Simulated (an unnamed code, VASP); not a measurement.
# MnO2 in VASP and in the unnamed code

```
Mn O
1.0
     4.39830    0.00000    0.00000
     0.00000    4.39830    0.00000
     0.00000    0.00000    2.87300
Mn O
2 4
Direct
  0.00000 0.00000 0.00000
  0.50000 0.50000 0.50000
  0.30515 0.30515 0.00000
  0.19485 0.80515 0.50000
  0.69485 0.69485 0.00000
  0.80515 0.19485 0.50000
```

Alike in both runs: task single point; functional PBE; k mesh 4 × 4 × 6; occupations gaussian, width 0.1 eV; collinear spin.

```csv
,VASP,unnamed code
version,VASP 6.6.1,unnamed code
potentials or method,"VASP PAW PBE potentials, release 64 (Mn_pv, O)","scalar-relativistic, plane waves, PAW"
plane-wave cutoff (eV),600,420
valence electrons in the cell,50,54
```

VASP gave:

| Property | Result |
| --- | --- |
| gap on the k mesh at the Fermi level (eV) | none |
| pressure (GPa) | 3.4 |
| traceless stress, the component that is largest in VASP (GPa) | -0.45 |
| rms of the force components (eV/Å) | 0.081 |
| net moment per atom (μB) | 0.00 |
| size of the moment on the site where the two differ most (μB) | 2.51 |

**Question.** What did the unnamed code give for the same quantities?

**Answer.** gap on the k mesh at the Fermi level (eV): none; pressure (GPa): 2.8; traceless stress, the component that is largest in VASP (GPa): -0.62; rms of the force components (eV/Å): 0.065; net moment per atom (μB): 0.00; size of the moment on the site where the two differ most (μB): 2.22.

Site moments also hang on the region over which each program counts them. Atom by atom the forces differ by 0.015 eV/Å (rms over components). A gap of «none» marks a metal or a gap that the smearing closes. VASP's potentials hold 50 valence electrons a cell and the unnamed code's 54, so a difference there can come from the potentials and not from the codes.

The k mesh is coarse, so the values compare programs but aren't converged.

Cost of the runs:

- unnamed code: 15 s of wall time on 1 thread of an Arm Neoverse V1, started by `dft run input.yaml --threads 1 --pin off --max-ram 3072MiB --backend cpu --events-out ev --progress --plain --runs-dir out`.

Each time is that of a single run on a shared host, so it is rough. A run may also have computed things that aren't shown. The unnamed code was a development build. These times show the scale of the cost.
